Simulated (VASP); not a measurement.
Input of a VASP 6.6.1 run:

Contents of INCAR:

```
SYSTEM = CsH
ALGO = Normal
EDIFF = 1E-6
ENCUT = 500
GGA = PE
GGA_COMPAT = .FALSE.
ISIF = 2
ISMEAR = 0
LASPH = .TRUE.
LCHARG = .FALSE.
LREAL = .FALSE.
LWAVE = .FALSE.
NBANDS = 18
NELM = 120
PREC = Accurate
SIGMA = 0.01
```

KPOINTS

```
k-points
0
G
  3 3 2
  0 0 0
```

Contents of POSCAR:

```
CsH
1.0
    5.3394202767     -0.0000000001      0.0000000000
   -2.6697101383      4.6240736011      0.0000000000
    0.0000000000      0.0000000000      6.3516047824
Cs H
2 2
Direct
    0.3333333333      0.6666666667     -0.0624994659
    0.6666666667      0.3333333333      0.4375005341
    0.3333333333      0.6666666667      0.4374994659
    0.6666666667      0.3333333333      0.9374994659
```

Potentials or basis: VASP PAW PBE potentials, release 64 (Cs_sv, H).

The run is started by

```bash
$ cat potpaw_PBE.64/Cs_sv/POTCAR potpaw_PBE.64/H/POTCAR > POTCAR
$ mpirun -np 1 vasp_std > vasp.out
```

Problem. What does it give for the band gap on the k mesh?

Solution. 2.97 eV (least direct gap 3.18 eV).

Problem. What does it give for the pressure?

Solution. 0.2 GPa.

Stress tensor (GPa, compression positive):
```
0.05 0.00 0.00
0.00 0.05 0.00
0.00 0.00 0.51
```

Caveat: the k points lie up to 0.49 Å⁻¹ apart; the structure was generated, so it needn't be the stable form of CsH; spin-orbit coupling is left out, which moves the levels of the heavy elements. A k mesh can miss the band edges.

Cost: the PBE single point behind this (4 atoms in its input) took 31 s (wall time) on one MPI rank of Intel Xeon 8259CL. The host was shared, so the time is rough.
